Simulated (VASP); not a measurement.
# OsBr2 in VASP: notebook

OsBr2 is run at these levels: PBE; tasks: single point.

All numbers are computed with VASP 6.6.1; they aren't measurements. Logs are shortened: lines on timing, memory, paths and dates and some standing lists are left out, and cuts for length are marked.

## Step 1: The cell of the first run

The cell holds a slab with vacuum, 3 atoms: a = 3.544 Å, b = 3.544 Å, c = 30.624 Å, α = 90.00°, β = 90.00°, γ = 120.00°.

## Step 2: Single point, PBE

INCAR

```
SYSTEM = OsBr2
  PREC = Accurate
  ENCUT = 520
  EDIFF = 1E-6
  ISMEAR = -1
  SIGMA = 0.02
  LREAL = .False.
  LASPH = .True.
  NELM = 80
  ALGO = Normal
  ISIF = 2
  LWAVE = .False.
  LCHARG = .False.
  LDIPOL = .True.
  IDIPOL = 3
  DIPOL = 0.5 0.5 0.294
  GGA = PE
  NBANDS = 18
```

KPOINTS

```
Automatic mesh
0
Gamma
  12 12 1
  0 0 0
```

POSCAR

```
OsBr2
1.0
    3.5442338316      0.0000000000      0.0000000000
   -1.7721169158      3.0693965351      0.0000000000
    0.0000000000      0.0000000000     30.6239977624
Os Br
1 2
Direct
    0.3333333333      0.6666666667      0.2938871688
    0.6666666667      0.3333333333      0.3469713136
    0.6666666667      0.3333333333      0.2408030240
```

Potentials or basis: VASP PAW PBE potentials, release 64 (Os, Br).

Started as:

```
$ cat potpaw_PBE.64/Os/POTCAR potpaw_PBE.64/Br/POTCAR > POTCAR
$ mpirun -np 1 vasp_std > vasp.out
```

OUTCAR:

```text
SYSTEM = OsBr2
   PREC = Accurate
   ENCUT = 520
   EDIFF = 1E-6
   ISMEAR = -1
   LREAL = .False.
   LASPH = .True.
   NELM = 80
   ISIF = 2
   GGA = PE

 ion  position               nearest neighbor table
   1  0.333  0.667  0.294-   3 2.61   2 2.61   3 2.61   2 2.61   3 2.61   2 2.61
   2  0.667  0.333  0.347-   1 2.61   1 2.61   1 2.61
   3  0.667  0.333  0.241-   1 2.61   1 2.61   1 2.61

  LATTYP: Found a hexagonal cell.
 ALAT       =     3.5442338316
 C/A-ratio  =     8.6405127927

  Lattice vectors:

 A1 = (   3.5442338316,   0.0000000000,   0.0000000000)
 A2 = (  -1.7721169158,   3.0693965351,   0.0000000000)
 A3 = (   0.0000000000,   0.0000000000,  30.6239977624)

Analysis of symmetry for initial positions (statically):
=====================================================================
 Subroutine PRICEL returns:
 Original cell was already a primitive cell.

 Routine SETGRP: Setting up the symmetry group for a
 hexagonal supercell.

 Subroutine GETGRP returns: Found 12 space group operations
 (whereof  6 operations were pure point group operations)
 out of a pool of 24 trial point group operations.

The static configuration has the point symmetry C_3v.
 The point group associated with its full space group is D_3h.

Analysis of symmetry for dynamics (positions and initial velocities):
=====================================================================
 Subroutine PRICEL returns:
 Original cell was already a primitive cell.

 Routine SETGRP: Setting up the symmetry group for a
 hexagonal supercell.

 Subroutine GETGRP returns: Found 12 space group operations
 (whereof  6 operations were pure point group operations)
 out of a pool of 24 trial point group operations.

The dynamic configuration has the point symmetry C_3v.
 The point group associated with its full space group is D_3h.

 Subroutine INISYM returns: Found 12 space group operations
 (whereof  6 operations are pure point group operations),
 and found     1 'primitive' translations

----------------------------------------------------------------------------------------

                                     Primitive cell

  volume of cell :     333.1480

  direct lattice vectors                    reciprocal lattice vectors
     3.544233832  0.000000000  0.000000000     0.282148427  0.162898470  0.000000000
    -1.772116916  3.069396535  0.000000000     0.000000000  0.325796940  0.000000000
     0.000000000  0.000000000 30.623997762     0.000000000  0.000000000  0.032654130

  length of vectors
     3.544233832  3.544233832 30.623997762     0.325796940  0.325796940  0.032654130

  position of ions in fractional coordinates (direct lattice)
     0.333333333  0.666666667  0.293887169
     0.666666667  0.333333333  0.346971314
     0.666666667  0.333333333  0.240803024

  ion indices of the primitive-cell ions
   primitive index   ion index
                 1           1
                 2           2
                 3           3

----------------------------------------------------------------------------------------

 KPOINTS: Automatic mesh

Automatic generation of k-mesh.
 Grid dimensions read from file:
 generate k-points for:   12   12    1

 Generating k-lattice:

  Cartesian coordinates                     Fractional coordinates (reciprocal lattice)
     0.023512369  0.013574873  0.000000000     0.083333333  0.000000000  0.000000000
     0.000000000  0.027149745  0.000000000     0.000000000  0.083333333  0.000000000
     0.000000000  0.000000000  0.032654130     0.000000000  0.000000000  1.000000000

  Length of vectors
     0.027149745  0.027149745  0.032654130

  Shift w.r.t. Gamma in fractional coordinates (k-lattice)
     0.000000000  0.000000000  0.000000000

 Subroutine IBZKPT returns following result:
 ===========================================

 Found     19 irreducible k-points:

 Following reciprocal coordinates:
            Coordinates               Weight
  0.000000  0.000000  0.000000      1.000000
  0.083333  0.000000  0.000000      6.000000
  0.166667  0.000000  0.000000      6.000000
  0.250000  0.000000  0.000000      6.000000
  0.333333  0.000000  0.000000      6.000000
  0.416667  0.000000  0.000000      6.000000
[... 11 lines left out ...]
  0.333333  0.250000  0.000000     12.000000
  0.333333  0.333333  0.000000      2.000000
   k-points           NKPTS =     19   k-points in BZ     NKDIM =     19   number of bands    NBANDS=     18
   number of dos      NEDOS =    301   number of ions     NIONS =      3
   total plane-waves  NPLWV = 188160
   dimension x,y,z NGX =    28 NGY =   28 NGZ =  240
   dimension x,y,z NGXF=    56 NGYF=   56 NGZF=  480
   ions per type =               1   2
   NGX,Y,Z   is equivalent  to a cutoff of  13.13, 13.13, 13.03 a.u.
   NGXF,Y,Z  is equivalent  to a cutoff of  26.27, 26.27, 26.06 a.u.
 SYSTEM =  OsBr2
   PREC   = accura    normal or accurate (medium, high low for compatibility)
   ISTART =      0    job   : 0-new  1-cont  2-samecut
   ICHARG =      2    charge: 1-file 2-atom 10-const
   ISPIN  =      1    spin polarized calculation?
   LNONCOLLINEAR =      F non collinear calculations
   LSORBIT =      F    spin-orbit coupling
   LASPH  =      T    aspherical Exc in radial PAW
   ENCUT  =  520.0 eV  38.22 Ry    6.18 a.u.   6.59  6.59 56.94*2*pi/ulx,y,z
   NELM   =     80;   NELMIN=  2; NELMDL= -5     # of ELM steps
   EDIFF  = 0.1E-05   stopping-criterion for ELM
   LREAL  =      F    real-space projection
   EDIFFG = 0.1E-04   stopping-criterion for IOM
   NSW    =      0    number of steps for IOM
   IBRION =     -1    ionic relax: 0-MD 1-quasi-New 2-CG
   NFREE  =      0    steps in history (QN), initial steepest desc. (CG)
   ISIF   =      2    stress and relaxation
   ISYM   =      2    0-nonsym 1-usesym 2-fastsym
   POTIM  = 0.5000    time-step for ionic-motion
   TEBEG  =    0.0;   TEEND  =   0.0 temperature during run
   PSTRESS=    0.0 pullay stress
   NELECT =      22.0000    total number of electrons
   NUPDOWN=      -1.0000    fix difference up-down
   EMIN   =  10.00;   EMAX   =-10.00  energy-range for DOS
   EFERMI =   0.00;   METHOD = LEGACY
   ISMEAR =    -1;   SIGMA  =   0.02  broadening in eV -4-tet -1-fermi 0-gaus
   EFERMI_NEDOS =   21; number of points for ismear=-14 and -15
   IALGO  =     38    algorithm
   IMIX   =      4    mixing-type and parameters
     AMIX     =   0.40;   BMIX     =  1.00
     AMIX_MAG =   1.60;   BMIX_MAG =  1.00
  volume/ion in A,a.u.               =     111.05       749.40
  Fermi-wavevector in a.u.,A,eV,Ry     =   0.661713  1.250457  5.957511  0.437865
  Thomas-Fermi vector in A             =   1.734558
   LORBIT       =      0    0 simple, 1 ext, 2 COOP (PROOUT), +10 PAW based schemes
   GGA     = PE    functional components
   LHFCALC =     F    Hartree Fock is set to
   AEXX    =    0.0000 exact exchange contribution
   IVDW    =     0    specifies the selected vdW correction
   LEPSILON=     F    determine dielectric tensor
   LRPA    =     F    only Hartree local field effects (RPA)
 non-spin polarized calculation
  energy-cutoff  :      520.00
  volume of cell :      333.15
 maximum number of plane-waves:      9089
 NGX is ok and might be reduce to    28
   NGX = 13   NGY = 13   NGZ =113

 dipolmoment           0.000000      0.000000     -0.000000 electrons x Angstroem

 number of electron      21.9999998 magnetization

 dipolmoment           0.000000      0.000000      0.000000 electrons x Angstroem

 Free energy of the ion-electron system (eV)
  ---------------------------------------------------
  ext. energy  EPLUGINS =         0.00000000
  ---------------------------------------------------
  free energy    TOTEN  =       -11.52825414 eV

  energy without entropy =      -11.52178559  energy(sigma->0) =      -11.52501987

 E-fermi :  -2.2784     XC(G=0):  -2.4549

 val. band max:       -2.2905331503   @ k =   0.0833   0.0000   0.0000
 cond. band min:      -2.2737257738   @ k =   0.2500   0.0833   0.0000
 fundamental gap:      0.0168073765
 Fermi energy:        -2.2784356197

 k-point     1 :       0.0000    0.0000    0.0000
  band No.  band energies     occupation
      1     -19.8689      2.00000
      2     -19.1601      2.00000
      3      -9.6301      2.00000
      4      -6.7966      2.00000
      5      -6.7966      2.00000
      6      -6.3984      2.00000
[... 10 lines left out ...]
     17       1.9605      0.00000
     18       2.1248      0.00000

 k-point     2 :       0.0833    0.0000    0.0000
  band No.  band energies     occupation
      1     -19.8192      2.00000
      2     -19.1327      2.00000
      3      -9.5502      2.00000
      4      -7.0649      2.00000
      5      -6.7633      2.00000
      6      -6.6863      2.00000
[... 10 lines left out ...]
     17       2.0721      0.00000
     18       2.2663      0.00000

 k-point     3 :       0.1667    0.0000    0.0000
  band No.  band energies     occupation
      1     -19.6794      2.00000
      2     -19.0561      2.00000
      3      -9.3298      2.00000
      4      -7.6990      2.00000
      5      -7.1469      2.00000
      6      -6.6758      2.00000
[... 10 lines left out ...]
     17       2.3995      0.00000
     18       2.6223      0.00000

 k-point     4 :       0.2500    0.0000    0.0000
  band No.  band energies     occupation
      1     -19.4783      2.00000
      2     -18.9469      2.00000
      3      -9.0530      2.00000
      4      -8.3961      2.00000
      5      -7.6897      2.00000
      6      -6.9426      2.00000
[... 10 lines left out ...]
     17       2.9046      0.00000
     18       3.1702      0.00000

 k-point     5 :       0.3333    0.0000    0.0000
  band No.  band energies     occupation
      1     -19.2635      2.00000
      2     -18.8319      2.00000
      3      -9.2091      2.00000
      4      -8.5708      2.00000
      5      -8.2118      2.00000
      6      -7.2078      2.00000
[... 10 lines left out ...]
     17       3.5912      0.00000
     18       3.9135      0.00000

 k-point     6 :       0.4167    0.0000    0.0000
  band No.  band energies     occupation
      1     -19.0960      2.00000
      2     -18.7437      2.00000
      3      -9.6182      2.00000
      4      -8.5851      2.00000
      5      -8.3817      2.00000
      6      -7.3830      2.00000
[... 10 lines left out ...]
     17       3.7950      0.00000
     18       4.3700      0.00000

 k-point     7 :       0.5000    0.0000    0.0000
  band No.  band energies     occupation
      1     -19.0322      2.00000
      2     -18.7104      2.00000
      3      -9.7728      2.00000
      4      -8.7199      2.00000
      5      -8.3084      2.00000
      6      -7.4438      2.00000
[... 10 lines left out ...]
     17       4.2349      0.00000
     18       4.9618      0.00000

 k-point     8 :       0.0833    0.0833    0.0000
  band No.  band energies     occupation
      1     -19.7244      2.00000
      2     -19.0807      2.00000
      3      -9.3991      2.00000
      4      -7.5010      2.00000
      5      -6.9828      2.00000
      6      -6.7167      2.00000
[... 10 lines left out ...]
     17       2.2922      0.00000
     18       2.5086      0.00000
[... 124 lines left out ...]
     17       3.9431      0.00000
     18       4.1738      0.00000

 k-point    15 :       0.3333    0.1667    0.0000
  band No.  band energies     occupation
      1     -19.0376      2.00000
      2     -18.7102      2.00000
      3      -9.3992      2.00000
      4      -8.6471      2.00000
      5      -8.3433      2.00000
      6      -7.5389      2.00000
[... 10 lines left out ...]
     17       4.0651      0.00000
     18       4.5983      0.00000

 k-point    16 :       0.4167    0.1667    0.0000
  band No.  band energies     occupation
      1     -18.9823      2.00000
      2     -18.6809      2.00000
      3      -9.5065      2.00000
      4      -8.7707      2.00000
      5      -8.2665      2.00000
      6      -7.5487      2.00000
[... 10 lines left out ...]
     17       4.3960      0.00000
     18       4.6015      0.00000

 k-point    17 :       0.2500    0.2500    0.0000
  band No.  band energies     occupation
      1     -19.0394      2.00000
      2     -18.7101      2.00000
      3      -9.2133      2.00000
      4      -8.6190      2.00000
      5      -8.3811      2.00000
      6      -7.5776      2.00000
[... 10 lines left out ...]
     17       3.9021      0.00000
     18       4.8582      0.00000

 k-point    18 :       0.3333    0.2500    0.0000
  band No.  band energies     occupation
      1     -18.9533      2.00000
      2     -18.6637      2.00000
      3      -9.2374      2.00000
      4      -8.8080      2.00000
      5      -8.2566      2.00000
      6      -7.7785      2.00000
[... 10 lines left out ...]
     17       4.5762      0.00000
     18       5.3613      0.00000

 k-point    19 :       0.3333    0.3333    0.0000
  band No.  band energies     occupation
      1     -18.9223      2.00000
      2     -18.6464      2.00000
      3      -9.0808      2.00000
      4      -8.8693      2.00000
      5      -8.1986      2.00000
      6      -8.1339      2.00000
[... 10 lines left out ...]
     17       5.2697      0.00000
     18       5.6620      0.00000

------------------------ aborting loop because EDIFF is reached ----------------------------------------

 vacuum level on the upper side and lower side of the slab       (xc-potential included)        -0.008        -0.008

  FORCE on cell =-STRESS in cart. coord.  units (eV):
  Direction    XX          YY          ZZ          XY          YZ          ZX
  --------------------------------------------------------------------------------------
  -------------------------------------------------------------------------------------
  Total        0.4514713      0.4514713      0.4258245      0.0000000      0.0000000     -0.0000000
  in kB        2.1712184      2.1712184      2.0478777      0.0000000      0.0000000     -0.0000000
  external PRESSURE =       2.1301048 kB  Pullay stress =       0.0000000 kB

 VOLUME and BASIS-vectors are now :
 -----------------------------------------------------------------------------
  energy-cutoff  :      520.00
  volume of cell :      333.15
      direct lattice vectors                 reciprocal lattice vectors
     3.544233832  0.000000000  0.000000000     0.282148427  0.162898470  0.000000000
    -1.772116916  3.069396535  0.000000000     0.000000000  0.325796940  0.000000000
     0.000000000  0.000000000 30.623997762     0.000000000  0.000000000  0.032654130

 POSITION                                       TOTAL-FORCE (eV/Angst)
 -----------------------------------------------------------------------------------
     -0.00000      2.04626      9.00000         0.000000      0.000000      0.000000
      1.77212      1.02313     10.62565        -0.000000      0.000000      0.135792
      1.77212      1.02313      7.37435        -0.000000     -0.000000     -0.135792
 -----------------------------------------------------------------------------------
    total drift:                               -0.000000      0.000000      0.000019

  FREE ENERGIE OF THE ION-ELECTRON SYSTEM (eV)
  ---------------------------------------------------
  free  energy   TOTEN  =       -11.5282541437 eV

  energy  without entropy=      -11.5217855906  energy(sigma->0) =      -11.52501987

 vacuum level on the upper side and lower side of the slab         1.851         1.851
```

It took 3.6 min on 1 thread of Intel Xeon 6975P-C (Granite Rapids), shared host; peak memory 0.51 GiB.

What came out:

- Free energy: -11.5283 eV
- Largest force: 0.136 eV/Å
- Band gap on the k mesh: zero (band 11 reaches -1.67 eV, above the bottom of band 12 at -2.39 eV)

Forces in eV/Å, atoms in the order of the input:
```
Os   0.000  0.000  0.000
Br   0.000  0.000  0.136
Br   0.000  0.000 -0.136
```

Caveat: spin-orbit coupling is left out, which moves the levels of the heavy elements.

## Step 3: Single point, PBE

This run uses another cell than the first one, of 111.71 Å³/atom, 1.006 times its volume.

INCAR

```
PREC = Accurate
ENCUT = 520
EDIFF = 1E-7
ISMEAR = -1
SIGMA = 0.02
LREAL = False
LASPH = True
NELM = 80
ALGO = Normal
ISIF = 2
LWAVE = False
LCHARG = False
LDIPOL = True
IDIPOL = 3
DIPOL = 0.5 0.5 0.294
GGA = PE
NBANDS = 18
```

KPOINTS

```
Automatic mesh
0
Gamma
  12 12 1
```

POSCAR

```
OsBr2
1.0
    3.5547391013      0.0000000000      0.0000000000
   -1.7773695507      3.0784943656      0.0000000000
    0.0000000000      0.0000000000     30.6239977624
Os Br
1 2
Direct
    0.3333333333      0.6666666667      0.2938871688
    0.6666666667      0.3333333333      0.3472295678
    0.6666666667      0.3333333333      0.2405447698
```

Potentials or basis: VASP PAW PBE potentials, release 64 (Os, Br).

Started as:

```
$ cat potpaw_PBE.64/Os/POTCAR potpaw_PBE.64/Br/POTCAR > POTCAR
$ mpirun -np 1 vasp_std > vasp.out
```

Run time: 4 min. Hardware: 1 thread of Intel Xeon 6975P-C (Granite Rapids), shared host; peak memory 0.5 GiB.

The run converged. Its results:

| Quantity | Value |
| --- | --- |
| Free energy | -11.5311 eV |
| Largest force | 0.018 eV/Å |
| Band gap on the k mesh | zero (band 11 reaches -1.72 eV, above the bottom of band 12 at -2.42 eV) |

Forces in eV/Å, atoms in the order of the input:
```
Os   0.000  0.000  0.000
Br   0.000  0.000  0.018
Br   0.000  0.000 -0.018
```

Levels at points of the mesh, in eV from the Fermi level:
```tsv
k point	band 8	band 9	band 10	band 11	band 12	band 13	band 14	band 15
(0.00, 0.00, 0.00)	-3.94	-1.78	-0.22	-0.22	0.03	0.03	1.52	3.56
(0.50, 0.00, 0.00)	-4.07	-2.15	-0.13	-0.06	0.71	0.94	2.45	5.07
```

Caveat: spin-orbit coupling is left out, which moves the levels of the heavy elements.
